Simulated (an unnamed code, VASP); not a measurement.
**One calculation of Hg2TeSe, two programs**

```xyz
8
Lattice="4.5212 0.0000 0.0000 -2.2606 3.9154 0.0000 0.0000 0.0000 26.8992" Properties=species:S:1:pos:R:3 pbc="T T T"
Te    0.0000    2.6103    7.5000
Te    0.0000    0.0000   14.8705
Hg    2.2606    1.3051    8.5334
Hg    0.0000    0.0000   12.0287
Hg    0.0000    2.6103   15.9039
Hg    2.2606    1.3051   19.3992
Se    2.2606    1.3051   11.2085
Se    0.0000    2.6103   18.5790
```

Alike in both runs: functional PBE; k mesh 7 × 7 × 1; occupations fermi-dirac, width 0.05 eV; no spin polarisation.

```csv
,VASP,unnamed code
version,VASP 6.6.1,unnamed code
potentials or method,"VASP PAW PBE potentials, release 64 (Te, Hg, Se)",unnamed-code PAW
plane-wave cutoff (eV),400,420
valence electrons in the cell,72,144
task,single point,electrostatic potential
```

VASP gave:

* gap on the k mesh at the Fermi level (eV): none
* rms of the force components (eV/Å): 0.272

**Question.** Which values does the unnamed code return?

**Answer.** gap on the k mesh at the Fermi level (eV): none; rms of the force components (eV/Å): 0.271.

A gap of «none» marks a metal or a gap that the smearing closes. The functional is the same, so the differences come from potentials, cutoffs and numerics. VASP's potentials hold 72 valence electrons a cell and the unnamed code's 144, so a difference there can come from the potentials and not from the codes.

Spin-orbit coupling is off throughout.

Cost of the runs:

|  | VASP | unnamed code |
| --- | --- | --- |
| wall time | not given | 12 s |
| run on | 1 core | 4 threads |
| processor | Intel Xeon 6975P-C | Arm Neoverse V2 |
| launch command | `mpirun -np 1 vasp_std > vasp.out` | `dft run input.yaml --threads 4 --pin off --max-ram 11264MiB --backend cpu --events-out ev --progress --plain --runs-dir out` |

Each run was timed once on a host shared with other jobs, which can slow it. A time includes anything else that the run computed. The unnamed code was a development build. These times show the scale of the cost.
